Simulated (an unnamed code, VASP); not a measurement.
# CdTeO4 in VASP and in the unnamed code

File INCAR:

```
SYSTEM = CdTeO4
  PREC = Accurate
  ENCUT = 600
  EDIFF = 1E-7
  ISMEAR = 0
  SIGMA = 0.1
  LREAL = .False.
  LASPH = .True.
  NELM = 80
  ALGO = Normal
  ISIF = 3
  LWAVE = .False.
  LCHARG = .False.
  GGA = PE
  IBRION = 2
  NSW = 90
  EDIFFG = -0.04
```

Contents of KPOINTS:

```
Automatic mesh
0
Gamma
  6 6 4
  0 0 0
```

The input POSCAR:

```
CdTeO4
1.0
    4.2140098900      0.0000000000      0.0000000000
   -2.1070049400      3.6494396200      0.0000000000
    0.0000000000      0.0000000000      7.4495069600
Cd Te O
1 1 4
Direct
    0.0000000000      0.0000000000      0.5000000000
    0.0000000000      0.0000000000      0.0000000000
    0.3333333300      0.6666666700      0.0000000000
    0.6666666700      0.3333333300      0.0000000000
    0.0000000000      0.0000000000      0.8046749500
    0.0000000000      0.0000000000      0.1953250500
```

Input for the unnamed code:

```yaml
crystal:
  lattice:
    - [4.21400989, 0.0, 0.0]
    - [-2.10700494, 3.64943962, 0.0]
    - [0.0, 0.0, 7.44950696]
  atoms:
    - { symbol: Cd, position: [0.0, 0.0, 0.5] }
    - { symbol: Te, position: [0.0, 0.0, 0.0] }
    - { symbol: O, position: [0.33333333, 0.66666667, 0.0] }
    - { symbol: O, position: [0.66666667, 0.33333333, 0.0] }
    - { symbol: O, position: [0.0, 0.0, 0.80467495] }
    - { symbol: O, position: [0.0, 0.0, 0.19532505] }
basis:
  ecutwfc: 420
kpoints:
  mp_grid: { grid: [6, 6, 4] }
hamiltonian:
  xc: pbe
scf:
  occupations: { method: gaussian, width: 0.1 }
  lower_state_search: "off"
output:
  forces: true
  stress: true
  eigenvalues: true
relax:
  adjacent_minimum: "off"
  f_tol: 0.04
  max_steps: 70
  cell: { stress_tol: 0.4 }
```

Alike in both runs: task relaxation of cell and atoms; functional PBE; k mesh 6 × 6 × 4; occupations gaussian, width 0.1 eV; no spin polarisation.

|  | VASP | unnamed code |
| --- | --- | --- |
| version | VASP 6.6.1 | unnamed code |
| potentials or method | VASP PAW PBE potentials, release 64 (Cd, Te, O) | scalar-relativistic, plane waves, PAW |
| plane-wave cutoff (eV) | 600 | 420 |
| valence electrons in the cell | 42 | 60 |

|  | VASP | unnamed code | unnamed code less VASP |
| --- | --- | --- | --- |
| gap on the k mesh at the Fermi level, each at its own relaxed structure (eV) | none | none | - |
| relaxed volume (Å³/atom) | 16.08 | 16.09 | +0.010 |
| relaxed length of the cell vector where the two differ most in proportion (Å) | 7.730 | 7.705 | -0.0256 |

A gap of «none» marks a metal or a gap that the smearing closes. VASP's potentials hold 42 valence electrons a cell and the unnamed code's 60, so a difference there can come from the potentials and not from the codes.

Spin-orbit coupling is off throughout. Noted on VASP's run: the volume moved by over 15 %.

Run times:

- unnamed code: 114 s of wall time on 1 thread of an Intel Xeon at 2.5 GHz (Skylake/Cascade Lake), started by `dft run input.yaml --threads 1 --pin off --max-ram 2560MiB --backend cpu --events-out ev --progress --plain --runs-dir out`.

Each time is that of a single run on a shared host, so it is rough. The unnamed code's time covers its whole relaxation, of 10 steps. The unnamed code was a development build.
